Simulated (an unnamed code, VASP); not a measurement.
**Two plane-wave programs on Al2O3**

POSCAR

```
Al2O3
1.0
    2.4009231859      1.3861736477      4.4684474854
   -2.4009231859      1.3861736477      4.4684474854
    0.0000000000     -2.7723472953      4.4684474854
Al O
4 6
Direct
    0.0000000000      0.0000000000      0.0000000000
    0.5000000000      0.5000000000      0.5000000000
    0.6932529983      0.6932529983      0.6932529983
    0.3067470017      0.3067470017      0.3067470017
    0.3962785774      0.1076569769      0.7205899625
    0.8923430231      0.2794100375      0.6037214226
    0.2794100375      0.6037214226      0.8923430231
    0.7205899625      0.3962785774      0.1076569769
    0.1076569769      0.7205899625      0.3962785774
    0.6037214226      0.8923430231      0.2794100375
```

INCAR.step1

```
SYSTEM = Al2O3
PREC     = Accurate       ! precision mode
ENCUT    = 660            ! plane-wave cutoff, eV
ISMEAR   = 0              ! smearing method
SIGMA    = 0.05           ! smearing width, eV
LREAL    = .False.        ! projectors in reciprocal space
LASPH    = .True.         ! aspherical terms in the spheres
NELM     = 120            ! most SCF steps
NBANDS   = 35             ! bands
GGA      = PE             ! functional
ALGO     = Normal         ! electronic algorithm
EDIFF    = 1E-5           ! SCF threshold, eV
LWAVE    = .True.         ! write WAVECAR
LCHARG   = .False.        ! write CHGCAR
GGA_COMPAT= .False.
```

Contents of INCAR.step2:

```
SYSTEM = Al2O3
PREC     = Accurate       ! precision mode
ENCUT    = 660            ! plane-wave cutoff, eV
EDIFF    = 1E-6           ! SCF threshold, eV
ISMEAR   = 0              ! smearing method
SIGMA    = 0.05           ! smearing width, eV
LREAL    = .False.        ! projectors in reciprocal space
LASPH    = .True.         ! aspherical terms in the spheres
NELM     = 120            ! most SCF steps
ALGO     = Normal         ! electronic algorithm
ISIF     = 2              ! what is computed and relaxed
LWAVE    = .False.        ! write WAVECAR
LCHARG   = .False.        ! write CHGCAR
METAGGA  = R2SCAN         ! meta-GGA
LMIXTAU  = .True.       
NBANDS   = 35             ! bands
ISTART   = 1            
GGA_COMPAT= .False.
```

File KPOINTS:

```
Automatic mesh
0
Gamma
  6 6 6
  0 0 0
```

Input for the unnamed code:

```yaml
crystal:
  lattice:
    - [2.4009231859, 1.3861736477, 4.4684474854]
    - [-2.4009231859, 1.3861736477, 4.4684474854]
    - [0.0, -2.7723472953, 4.4684474854]
  atoms:
    - { symbol: Al, position: [0.0, 0.0, 0.0] }
    - { symbol: Al, position: [0.5, 0.5, 0.5] }
    - { symbol: Al, position: [0.6932529983, 0.6932529983, 0.6932529983] }
    - { symbol: Al, position: [0.3067470017, 0.3067470017, 0.3067470017] }
    - { symbol: O, position: [0.3962785774, 0.1076569769, 0.7205899625] }
    - { symbol: O, position: [0.8923430231, 0.2794100375, 0.6037214226] }
    - { symbol: O, position: [0.2794100375, 0.6037214226, 0.8923430231] }
    - { symbol: O, position: [0.7205899625, 0.3962785774, 0.1076569769] }
    - { symbol: O, position: [0.1076569769, 0.7205899625, 0.3962785774] }
    - { symbol: O, position: [0.6037214226, 0.8923430231, 0.2794100375] }
basis:
  ecutwfc: 500
kpoints:
  mp_grid: { grid: [6, 6, 6] }
hamiltonian:
  xc: r2scan
scf:
  occupations: { method: gaussian, width: 0.05 }
output:
  forces: true
  stress: true
  eigenvalues: true
  write_density: true
  write_potential: true
  elf: true
  volumetric_format: npy
```

Alike in both runs: task single point; functional r2SCAN; k mesh 6 × 6 × 6; occupations gaussian, width 0.05 eV; no spin polarisation.

|  | VASP | unnamed code |
| --- | --- | --- |
| version | VASP 6.6.1 | unnamed code |
| potentials or method | VASP PAW PBE potentials, release 64 (Al, O) | scalar-relativistic, plane waves, PAW |
| plane-wave cutoff (eV) | 660 | 500 |
| valence electrons in the cell | 48 | 48 |

The unnamed code gave:

| Item | Value |
| --- | --- |
| gap on the k mesh at the Fermi level (eV) | 6.90 |
| least direct gap on the mesh (eV) | 6.92 |
| pressure (GPa) | 0.0 |
| traceless stress, the component that is largest in VASP (GPa) | 0.00 |
| rms of the force components (eV/Å) | 0.001 |

Q: What did VASP give for the same quantities?

A: gap on the k mesh at the Fermi level (eV): 6.92; least direct gap on the mesh (eV): 6.93; pressure (GPa): -0.8; traceless stress, the component that is largest in VASP (GPa): -0.11; rms of the force components (eV/Å): 0.013.

VASP's potentials were made for PBE, not for r2SCAN. Atom by atom the forces differ by 0.013 eV/Å (rms over components). With one functional, cell and mesh, what is left measures potentials, basis and numerics.

How long it took:

- unnamed code: 12 s of wall time on 2 threads of an Arm Neoverse V2, started by `dft run input.yaml --threads 2 --pin off --max-ram 5120MiB --backend cpu --events-out ev --progress --plain --runs-dir out`.

Each time is that of a single run on a host shared with other jobs, which can slow it. A run may also have computed things that aren't shown. The unnamed code was a development build. These times show the scale of the cost.
